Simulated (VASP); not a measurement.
The system is NaLaMnMoO6.

```
Na La Mn Mo O
1.0
     0.00000    3.86259    3.86259
     3.86259    0.00000    3.86259
     3.86259    3.86259    0.00000
Na La Mn Mo O
1 1 1 1 6
Direct
  0.25000 0.25000 0.25000
  0.75000 0.75000 0.75000
  0.50000 0.50000 0.50000
  0.00000 0.00000 0.00000
  0.74662 0.25338 0.25338
  0.25338 0.25338 0.74662
  0.25338 0.74662 0.25338
  0.74662 0.25338 0.74662
  0.74662 0.74662 0.25338
  0.25338 0.74662 0.74662
```

Base run:

| Property | Result |
| --- | --- |
| Program | VASP 6.6.1 |
| Functional | RPBE |
| Potentials or basis | VASP PAW PBE potentials, release 64 (Na_pv, La, Mn_pv, Mo_sv, O) |
| Cutoff | 520 eV |
| k mesh | 6 × 6 × 6 |
| Occupations | fermi-dirac, width 0.05 eV |
| Spin | collinear spin, ferromagnetic start |
| Starting moments | [0.0, 0.0, 4.0, 1.0, 0.0, 0.0, 0.0, 0.0, 0.0, 0.0] μB |

Its results: pressure 4.9 GPa; net moment -1.18 μB per cell; site moments Na -0.00; La +0.04; Mn -2.01; Mo +0.81; O -0.01 μB; largest force 0.048 eV/Å.

**Question.** The run is repeated on the same cell with these changes: functional from RPBE to HSE06; k mesh from 6 × 6 × 6 to 3 × 3 × 3. What comes out?

**Answer.** Pressure -2.9 GPa; net moment -1.60 μB per cell; site moments Na +0.00; La +0.04; Mn -2.90; Mo +1.18; O -0.00 μB; largest force 0.152 eV/Å.

Several settings changed at once.

Caveats: some runs use coarse meshes; the PAW data sets were made with another functional, which shifts forces and pressure a little; a cell with one magnetic atom can't hold antiferromagnetic order, which such compounds often take; the cell stands under pressure (at least some runs).

Wall time of the runs with 10 atoms in the input: RPBE single point, 10 min on one MPI rank of Intel Xeon 8481C; HSE06 single point, 40 min on 4 MPI ranks of Intel Xeon Platinum 8259CL (Skylake/Cascade Lake). Launch command of the longer: `mpirun -np 4 vasp_std > vasp.out`. This isn't a like-for-like benchmark. The hosts were shared with other jobs, which can slow a run.
